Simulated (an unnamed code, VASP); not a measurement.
# Two plane-wave programs on AlN

Contents of INCAR:

```
PREC = Accurate
ENCUT = 520
EDIFF = 1E-7
ISMEAR = 0
SIGMA = 0.05
LREAL = False
LASPH = True
NELM = 100
ALGO = Normal
ISIF = 2
LWAVE = False
LCHARG = False
GGA = CA
IBRION = 2
NSW = 50
EDIFFG = -0.01
```

File KPOINTS:

```
regular mesh
0
Gamma
  9 9 6
```

The input POSCAR:

```
AlN
1.0
    3.0886152983      0.0000000000      0.0000000000
   -1.5443076491      2.6748193108      0.0000000000
    0.0000000000      0.0000000000      5.1413000000
Al N
2 2
Direct
    0.3333333333      0.6666666667      0.0015210172
    0.6666666667      0.3333333333      0.5015210172
    0.3333333333      0.6666666667      0.3834789828
    0.6666666667      0.3333333333      0.8834789828
```

Input for the unnamed code:

```yaml
crystal:
  lattice:
    - [3.0886152983, 0.0, 0.0]
    - [-1.5443076491, 2.6748193108, 0.0]
    - [0.0, 0.0, 5.1413]
  atoms:
    - { symbol: Al, position: [0.3333333333, 0.6666666667, 0.0015210172] }
    - { symbol: Al, position: [0.6666666667, 0.3333333333, 0.5015210172] }
    - { symbol: "N", position: [0.3333333333, 0.6666666667, 0.3834789828] }
    - { symbol: "N", position: [0.6666666667, 0.3333333333, 0.8834789828] }
basis:
  ecutwfc: 520.0
kpoints:
  mp_grid: { grid: [9, 9, 6] }
hamiltonian:
  xc: lda
  pseudopotentials: { kind: paw, paw: { folder: soft_1 } }
scf:
  occupations: { method: gaussian, width: 0.05 }
output:
  forces: true
  stress: true
  eigenvalues: true
relax:
  adjacent_minimum: "off"
  f_tol: 0.01
  max_steps: 30
```

Alike in both runs: task relaxation of the atoms; functional LDA; k mesh 9 × 9 × 6; occupations gaussian, width 0.05 eV; no spin polarisation.

|  | VASP | unnamed code |
| --- | --- | --- |
| version | VASP 6.6.1 | unnamed code |
| potentials or method | VASP PAW LDA potentials, release 64 (Al, N), cutoff 520 eV | scalar-relativistic, plane waves, PAW |
| valence electrons in the cell | 16 | 16 |

```tsv
	VASP	unnamed code	unnamed code less VASP
gap on the k mesh at the Fermi level, each at its own relaxed structure (eV)	4.12	4.12	-0.005
```

LDA's correlation is that of Perdew and Zunger in VASP and of Perdew and Wang (1992) in the unnamed code. The unnamed code's warnings: stress scf threshold loose.

Time and hardware:

- unnamed code: 9.5 s of wall time on 1 thread of an Intel Xeon Platinum 8259CL (Skylake/Cascade Lake), started by `dft run input.yaml --threads 1 --pin off --max-ram 2048MiB --backend cpu --events-out ev --progress --plain --runs-dir out`.

Each time is that of a single run on a shared host, so it is rough. The unnamed code's time covers its whole relaxation, of 4 steps. The unnamed code was a development build.
